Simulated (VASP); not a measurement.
# WS2 in VASP: relaxation of cell and atoms with PBE+D3(BJ)

Aim: the relaxation of cell and atoms of WS2 with PBE+D3(BJ).

Program: VASP 6.6.1. These are calculated values, not measurements. Logs are shortened: lines on timing, memory, paths and dates and some standing lists are left out, and cuts for length are marked.

**1. The cell of the first run**

The cell holds a slab with vacuum, 9 atoms: a = 3.183 Å, b = 3.183 Å, c = 28.532 Å, α = 90.00°, β = 90.00°, γ = 120.00°.

**2. Relaxation of cell and atoms, PBE+D3(BJ)**

Input file INCAR:

```
SYSTEM = WS2
PREC = Accurate
ENCUT = 500
EDIFF = 1E-7
ISMEAR = 0
SIGMA = 0.02
LREAL = .FALSE.
LASPH = .TRUE.
NELM = 120
ALGO = Normal
ISIF = 3
LWAVE = .FALSE.
LCHARG = .FALSE.
GGA = PE
IVDW = 12
IBRION = 2
NSW = 80
EDIFFG = -0.01
GGA_COMPAT = .FALSE.
NELMIN = 4
```

Input file KPOINTS:

```
Automatic mesh
0
G
  12 12 1
  0 0 0
```

Input file POSCAR:

```
WS2
1.0
    3.1829541699      0.0000000000      0.0000000000
   -1.5914770850      2.7565191702      0.0000000000
    0.0000000000      0.0000000000     28.5322178600
W S
3 6
Direct
    0.6666666667      0.3333333333      0.6592864300
    0.3333333333      0.6666666667      0.8855337800
    0.3333333333      0.6666666667      0.4343616800
    0.6666666667      0.3333333333      0.9401857300
    0.6666666667      0.3333333333      0.4890304200
    0.3333333333      0.6666666667      0.7139522100
    0.6666666667      0.3333333333      0.8308482800
    0.6666666667      0.3333333333      0.3797102500
    0.3333333333      0.6666666667      0.6046252100
```

Potentials or basis: VASP PAW PBE potentials, release 64 (W_sv, S).

Command:

```console
$ cat potpaw_PBE.64/W_sv/POTCAR potpaw_PBE.64/S/POTCAR > POTCAR
$ mpirun -np 1 vasp_std > vasp.out
```

OUTCAR:

```text
SYSTEM = WS2
   PREC = Accurate
   ENCUT = 500
   EDIFF = 1E-7
   ISMEAR = 0
   LREAL = .FALSE.
   LASPH = .TRUE.
   NELM = 120
   ISIF = 3
   GGA = PE
   IVDW = 12
   IBRION = 2
   NSW = 80
   EDIFFG = -0.01
   NELMIN = 4
 IVDW          = 12

 ion  position               nearest neighbor table
   1  0.667  0.333  0.659-   9 2.41   9 2.41   9 2.41   6 2.41   6 2.41   6 2.41
   2  0.333  0.667  0.886-   4 2.41   4 2.41   4 2.41   7 2.41   7 2.41   7 2.41
   3  0.333  0.667  0.434-   8 2.41   8 2.41   8 2.41   5 2.41   5 2.41   5 2.41
   4  0.667  0.333  0.940-   2 2.41   2 2.41   2 2.41
   5  0.667  0.333  0.489-   3 2.41   3 2.41   3 2.41
   6  0.333  0.667  0.714-   1 2.41   1 2.41   1 2.41
   7  0.667  0.333  0.831-   2 2.41   2 2.41   2 2.41
   8  0.667  0.333  0.380-   3 2.41   3 2.41   3 2.41
   9  0.333  0.667  0.605-   1 2.41   1 2.41   1 2.41

  LATTYP: Found a hexagonal cell.
 ALAT       =     3.1829541699
 C/A-ratio  =     8.9640680754

  Lattice vectors:

 A1 = (   3.1829541699,   0.0000000000,   0.0000000000)
 A2 = (  -1.5914770850,   2.7565191702,   0.0000000000)
 A3 = (   0.0000000000,   0.0000000000,  28.5322178600)

Analysis of symmetry for initial positions (statically):
=====================================================================
 Subroutine PRICEL returns:
 Original cell was already a primitive cell.

 Routine SETGRP: Setting up the symmetry group for a
 hexagonal supercell.

 Subroutine GETGRP returns: Found  6 space group operations
 (whereof  6 operations were pure point group operations)
 out of a pool of 24 trial point group operations.

The static configuration has the point symmetry C_3v.

Analysis of symmetry for dynamics (positions and initial velocities):
=====================================================================
 Subroutine PRICEL returns:
 Original cell was already a primitive cell.

 Routine SETGRP: Setting up the symmetry group for a
 hexagonal supercell.

 Subroutine GETGRP returns: Found  6 space group operations
 (whereof  6 operations were pure point group operations)
 out of a pool of 24 trial point group operations.

The dynamic configuration has the point symmetry C_3v.

 Subroutine INISYM returns: Found  6 space group operations
 (whereof  6 operations are pure point group operations),
 and found     1 'primitive' translations

----------------------------------------------------------------------------------------

                                     Primitive cell

  volume of cell :     250.3381

  direct lattice vectors                    reciprocal lattice vectors
     3.182954170  0.000000000  0.000000000     0.314173547  0.181388182  0.000000000
    -1.591477085  2.756519170  0.000000000     0.000000000  0.362776363  0.000000000
     0.000000000  0.000000000 28.532217860     0.000000000  0.000000000  0.035048099

  length of vectors
     3.182954170  3.182954170 28.532217860     0.362776363  0.362776363  0.035048099

  position of ions in fractional coordinates (direct lattice)
     0.666666667  0.333333333  0.659286430
     0.333333333  0.666666667  0.885533780
     0.333333333  0.666666667  0.434361680
     0.666666667  0.333333333  0.940185730
     0.666666667  0.333333333  0.489030420
     0.333333333  0.666666667  0.713952210
     0.666666667  0.333333333  0.830848280
     0.666666667  0.333333333  0.379710250
     0.333333333  0.666666667  0.604625210

  ion indices of the primitive-cell ions
   primitive index   ion index
                 1           1
                 2           2
                 3           3
                 4           4
                 5           5
                 6           6
                 7           7
                 8           8
                 9           9

----------------------------------------------------------------------------------------

 KPOINTS: Automatic mesh

Automatic generation of k-mesh.
 Grid dimensions read from file:
 generate k-points for:   12   12    1

 Generating k-lattice:

  Cartesian coordinates                     Fractional coordinates (reciprocal lattice)
     0.026181129  0.015115682  0.000000000     0.083333333  0.000000000  0.000000000
     0.000000000  0.030231364  0.000000000     0.000000000  0.083333333  0.000000000
     0.000000000  0.000000000  0.035048099     0.000000000  0.000000000  1.000000000

  Length of vectors
     0.030231364  0.030231364  0.035048099

  Shift w.r.t. Gamma in fractional coordinates (k-lattice)
     0.000000000  0.000000000  0.000000000

 Subroutine IBZKPT returns following result:
 ===========================================

 Found     19 irreducible k-points:

 Following reciprocal coordinates:
            Coordinates               Weight
  0.000000  0.000000  0.000000      1.000000
  0.083333  0.000000  0.000000      6.000000
  0.166667  0.000000  0.000000      6.000000
  0.250000  0.000000  0.000000      6.000000
  0.333333  0.000000  0.000000      6.000000
  0.416667  0.000000  0.000000      6.000000
[... 11 lines left out ...]
  0.333333  0.250000  0.000000     12.000000
  0.333333  0.333333  0.000000      2.000000
   k-points           NKPTS =     19   k-points in BZ     NKDIM =     19   number of bands    NBANDS=     46
   number of dos      NEDOS =    301   number of ions     NIONS =      9
   total plane-waves  NPLWV = 120960
   dimension x,y,z NGX =    24 NGY =   24 NGZ =  210
   dimension x,y,z NGXF=    48 NGYF=   48 NGZF=  420
   ions per type =               3   6
   NGX,Y,Z   is equivalent  to a cutoff of  12.54, 12.54, 12.24 a.u.
   NGXF,Y,Z  is equivalent  to a cutoff of  25.07, 25.07, 24.47 a.u.
 SYSTEM =  WS2
   PREC   = accura    normal or accurate (medium, high low for compatibility)
   ISTART =      0    job   : 0-new  1-cont  2-samecut
   ICHARG =      2    charge: 1-file 2-atom 10-const
   ISPIN  =      1    spin polarized calculation?
   LNONCOLLINEAR =      F non collinear calculations
   LSORBIT =      F    spin-orbit coupling
   LASPH  =      T    aspherical Exc in radial PAW
   ENCUT  =  500.0 eV  36.75 Ry    6.06 a.u.   5.80  5.80 52.02*2*pi/ulx,y,z
   NELM   =    120;   NELMIN=  4; NELMDL= -5     # of ELM steps
   EDIFF  = 0.1E-06   stopping-criterion for ELM
   LREAL  =      F    real-space projection
   EDIFFG = -.1E-01   stopping-criterion for IOM
   NSW    =     80    number of steps for IOM
   IBRION =      2    ionic relax: 0-MD 1-quasi-New 2-CG
   NFREE  =      1    steps in history (QN), initial steepest desc. (CG)
   ISIF   =      3    stress and relaxation
   ISYM   =      2    0-nonsym 1-usesym 2-fastsym
   POTIM  = 0.5000    time-step for ionic-motion
   TEBEG  =    0.0;   TEEND  =   0.0 temperature during run
   PSTRESS=    0.0 pullay stress
   NELECT =      78.0000    total number of electrons
   NUPDOWN=      -1.0000    fix difference up-down
   EMIN   =  10.00;   EMAX   =-10.00  energy-range for DOS
   EFERMI =   0.00;   METHOD = LEGACY
   ISMEAR =     0;   SIGMA  =   0.02  broadening in eV -4-tet -1-fermi 0-gaus
   EFERMI_NEDOS =   21; number of points for ismear=-14 and -15
   IALGO  =     38    algorithm
   IMIX   =      4    mixing-type and parameters
     AMIX     =   0.40;   BMIX     =  1.00
     AMIX_MAG =   1.60;   BMIX_MAG =  1.00
  volume/ion in A,a.u.               =      27.82       187.71
  Fermi-wavevector in a.u.,A,eV,Ry     =   1.109849  2.097311 16.759190  1.231766
  Thomas-Fermi vector in A             =   2.246394
   LORBIT       =      0    0 simple, 1 ext, 2 COOP (PROOUT), +10 PAW based schemes
   GGA     = PE    functional components
   LHFCALC =     F    Hartree Fock is set to
   AEXX    =    0.0000 exact exchange contribution
   IVDW    =    12    specifies the selected vdW correction
   LEPSILON=     F    determine dielectric tensor
   LRPA    =     F    only Hartree local field effects (RPA)
 conjugate gradient relaxation of ions
 non-spin polarized calculation
 Gauss-broadening in eV      SIGMA  =   0.02
  energy-cutoff  :      500.00
  volume of cell :      250.34
 maximum number of plane-waves:      6394
 NGX is ok and might be reduce to    24
   NGX = 11   NGY = 11   NGZ =105

--------------------------------------- Ionic step        1  -------------------------------------------

 number of electron      77.9999999 magnetization

 Free energy of the ion-electron system (eV)
  ---------------------------------------------------
  ext. energy  EPLUGINS =         0.00000000
  ---------------------------------------------------
  free energy    TOTEN  =       -70.98526626 eV

  energy without entropy =      -70.98526626  energy(sigma->0) =      -70.98526626

------------------------ aborting loop because EDIFF is reached ----------------------------------------

 Edisp (eV)   -3.31742

 E8    (eV) :    -1.4232

  FORCE on cell =-STRESS in cart. coord.  units (eV):
  Direction    XX          YY          ZZ          XY          YZ          ZX
  --------------------------------------------------------------------------------------
  -------------------------------------------------------------------------------------
  Total      -2.10170    -2.10170     0.18023     0.00000     0.00000    -0.00000
  in kB     -13.45100   -13.45100     1.15351     0.00000     0.00000    -0.00000
  external pressure =       -8.58 kB  Pullay stress =        0.00 kB
[... 118 lines left out ...]
  FREE ENERGIE OF THE ION-ELECTRON SYSTEM (eV)
  ---------------------------------------------------
  free  energy   TOTEN  =       -74.3260811977 eV

  energy  without entropy=      -74.3260811977  energy(sigma->0) =      -74.32608120

[... ionic steps 4 to 25 ...]

--------------------------------------- Ionic step       26  -------------------------------------------

 number of electron      77.9999990 magnetization

------------------------ aborting loop because EDIFF is reached ----------------------------------------

 Edisp (eV)   -3.53448

 E8    (eV) :    -1.5162
[... 83 lines left out ...]
  energy  without entropy=      -74.3895933603  energy(sigma->0) =      -74.38959336

--------------------------------------- Ionic step       28  -------------------------------------------

 number of electron      77.9999990 magnetization

 Free energy of the ion-electron system (eV)
  ---------------------------------------------------
  ext. energy  EPLUGINS =         0.00000000
  ---------------------------------------------------
  free energy    TOTEN  =       -70.85514231 eV

  energy without entropy =      -70.85514231  energy(sigma->0) =      -70.85514231

 E-fermi :   3.7201     XC(G=0):  -7.8430

 val. band max:        3.4661644084   @ k =   0.0000   0.0000   0.0000
 cond. band min:       4.6018411287   @ k =   0.1667   0.1667   0.0000
 fundamental gap:      1.1356767203
 Fermi energy:         3.7200587580

 k-point     1 :       0.0000    0.0000    0.0000
  band No.  band energies     occupation
      1     -71.0800      2.00000
      2     -71.0776      2.00000
      3     -71.0775      2.00000
      4     -35.3366      2.00000
      5     -35.3331      2.00000
      6     -35.3329      2.00000
[... 960 lines left out ...]
  FREE ENERGIE OF THE ION-ELECTRON SYSTEM (eV)
  ---------------------------------------------------
  free  energy   TOTEN  =       -74.3896066614 eV

  energy  without entropy=      -74.3896066614  energy(sigma->0) =      -74.38960666

 reached required accuracy - stopping structural energy minimisation
```

It took 49 min on 1 thread of AMD EPYC 9R45 (Zen 5), shared host; peak memory 0.44 GiB.

What came out:

```
Free energy                           : -74.3896 eV
Relaxed cell                          : a = 3.155 Å, b = 3.155 Å, c = 27.012 Å, α = 90.00°, β = 90.00°, γ = 120.00°
Space group after relaxing (to 0.1 Å) : P-6m2 (No. 187)
Energy gained by relaxing             : 9.7 meV/atom
Ionic steps                           : 28
Largest force after relaxing          : 0.008 eV/Å
Band gap on the k mesh                : 1.14 eV (least direct gap 1.86 eV)
Dispersion energy per atom            : -0.393 eV
```

Forces in eV/Å, atoms in the order of the input:
```
W    0.000  0.000  0.003
W    0.000  0.000  0.002
W    0.000  0.000 -0.005
S    0.000  0.000  0.002
S    0.000  0.000 -0.007
S    0.000  0.000  0.008
S    0.000  0.000  0.004
S    0.000  0.000 -0.005
S    0.000  0.000 -0.002
```

Step by step:
```tsv
step	energy change (eV)	largest force (eV/Å)	pressure (GPa)	volume (Å³)
1	0.0000	0.2182	-0.86	250.34
2	-0.0216	0.2908	0.72	244.97
3	-0.0234	0.2733	0.36	246.12
4	-0.0249	0.1501	-0.76	246.50
5	-0.0286	0.0798	-0.25	246.32
6	-0.0367	0.0693	-0.23	245.17
7	-0.0583	0.1231	-0.15	241.72
8	-0.0834	0.2460	0.15	234.81
9	-0.0797	0.4301	-0.59	234.22
10	-0.0859	0.0420	-0.14	234.58
11	-0.0859	0.0429	-0.15	234.58
12	-0.0862	0.1094	0.12	233.53
13	-0.0863	0.0790	0.03	233.91
14	-0.0865	0.0668	0.06	233.35
15	-0.0866	0.0424	0.05	233.54
16	-0.0867	0.0348	-0.12	233.67
17	-0.0867	0.0196	-0.04	233.61
18	-0.0868	0.0168	-0.02	233.47
19	-0.0868	0.0193	-0.02	233.46
20	-0.0868	0.0230	0.03	233.29
21	-0.0868	0.0195	0.03	233.31
22	-0.0868	0.0183	0.00	233.28
23	-0.0868	0.0243	-0.01	233.25
24	-0.0869	0.0150	-0.02	233.20
25	-0.0869	0.0131	-0.03	233.07
26	-0.0869	0.0129	0.02	232.93
27	-0.0869	0.0128	0.02	232.94
28	-0.0869	0.0084	0.01	232.92
```

Final structure:
```
W S
1.0
     3.15541    0.00000    0.00000
    -1.57770    2.73266    0.00000
     0.00000    0.00000   27.01239
W S
3 6
Direct
  0.66667 0.33333 0.65952
  0.33333 0.66667 0.88428
  0.33333 0.66667 0.43538
  0.66667 0.33333 0.94266
  0.66667 0.33333 0.49368
  0.33333 0.66667 0.71778
  0.66667 0.33333 0.82597
  0.66667 0.33333 0.37700
  0.33333 0.66667 0.60125
```

Levels at points of the mesh, in eV from the valence-band top:
| k point | band 37 | band 38 | band 39 | band 40 | band 41 | band 42 |
| --- | --- | --- | --- | --- | --- | --- |
| (0.00, 0.00, 0.00) | -0.97 | -0.37 | 0.00 | 2.36 | 2.36 | 2.37 |
| (0.50, 0.00, 0.00) | -1.62 | -1.52 | -1.46 | 2.40 | 2.42 | 2.44 |

Caveat: there is no dipole correction, which matters where the two faces differ; the relaxation moved the vacuum too, so the length across it says nothing of the material; spin-orbit coupling is left out, which moves the levels of the heavy elements.
